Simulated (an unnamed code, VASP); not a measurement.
## SiHC in VASP and in the unnamed code

The input INCAR:

```
SYSTEM = SiHC
  ALGO = Normal
  EDIFF = 1E-7
  EDIFFG = -0.01
  ENCUT = 910
  GGA = PE
  GGA_COMPAT = .FALSE.
  IBRION = 2
  ISIF = 3
  ISMEAR = 0
  LASPH = .TRUE.
  LCHARG = .FALSE.
  LREAL = .FALSE.
  LWAVE = .FALSE.
  NELM = 120
  NELMIN = 4
  NSW = 100
  PREC = Accurate
  SIGMA = 0.02
```

The input KPOINTS:

```
k-points
0
G
  6 10 6
  0 0 0
```

Contents of POSCAR:

```
SiHC
1.0
    5.3022258768      0.0000000000      0.0000000000
    0.0000000000      3.1024694765      0.0000000000
   -0.6272360853      0.0000000000      5.2900948562
Si H C
2 2 2
Direct
    0.5563011606      0.0000000000      0.8925245100
    0.4715233882      0.5000000000      0.3848801737
    0.2145284685      0.5000000000      0.7375020296
    0.8356327230      0.0000000000      0.8650663339
    0.4212980687      0.5000000000      0.7246101728
    0.5007161910      0.0000000000      0.2287501133
```

Input for the unnamed code:

```yaml
crystal:
  lattice:
    - [5.3022258768, 0.0, 0.0]
    - [0.0, 3.1024694765, 0.0]
    - [-0.6272360853, 0.0, 5.2900948562]
  atoms:
    - { symbol: Si, position: [0.5563011606, 0.0, 0.89252451] }
    - { symbol: Si, position: [0.4715233882, 0.5, 0.3848801737] }
    - { symbol: H, position: [0.2145284685, 0.5, 0.7375020296] }
    - { symbol: H, position: [0.835632723, 0.0, 0.8650663339] }
    - { symbol: C, position: [0.4212980687, 0.5, 0.7246101728] }
    - { symbol: C, position: [0.500716191, 0.0, 0.2287501133] }
basis:
  ecutwfc: 420
kpoints:
  mp_grid: { grid: [6, 10, 6] }
hamiltonian:
  xc: pbe
scf:
  occupations: { method: gaussian, width: 0.02 }
output:
  forces: true
  stress: true
  eigenvalues: true
relax:
  adjacent_minimum: "off"
  f_tol: 0.01
  max_steps: 80
  cell: { stress_tol: 0.05 }
```

Change from the starting cell: the structure that the rattled cell fell into.

Alike in both runs: task relaxation of cell and atoms; functional PBE; k mesh 6 × 10 × 6; occupations gaussian, width 0.02 eV; no spin polarisation.

|  | VASP | unnamed code |
| --- | --- | --- |
| version | VASP 6.6.1 | unnamed code |
| potentials or method | VASP PAW PBE potentials, release 64 (Si, H_h, C_h) | scalar-relativistic, plane waves, PAW |
| plane-wave cutoff (eV) | 910 | 420 |
| valence electrons in the cell | 18 | 18 |

```csv
,VASP,unnamed code,unnamed code less VASP
"gap on the k mesh at the Fermi level, each at its own relaxed structure (eV)",1.60,1.67,+0.069
relaxed volume (Å³/atom),14.49,15.07,+0.576
relaxed length of the cell vector where the two differ most in proportion (Å),5.302,5.471,+0.1692
```

Noted on VASP's run: the cutoff is under 1.25 times that of the potentials, so the pressure is a little rough.

Run times:

|  | VASP | unnamed code |
| --- | --- | --- |
| wall time | not given | 279 s |
| run on | 1 core | 1 thread |
| processor | Intel Xeon Platinum 8488C (Sapphire Rapids) | Intel Xeon at 2.7 GHz |
| launch command | `mpirun -np 1 vasp_std > vasp.out` | `dft run input.yaml --threads 1 --pin off --max-ram 2560MiB --backend cpu --events-out ev --progress --plain --runs-dir out` |

Each time is that of a single run on a host shared with other jobs, which can slow it. The unnamed code's time covers its whole relaxation, of 16 steps. The unnamed code was a development build.
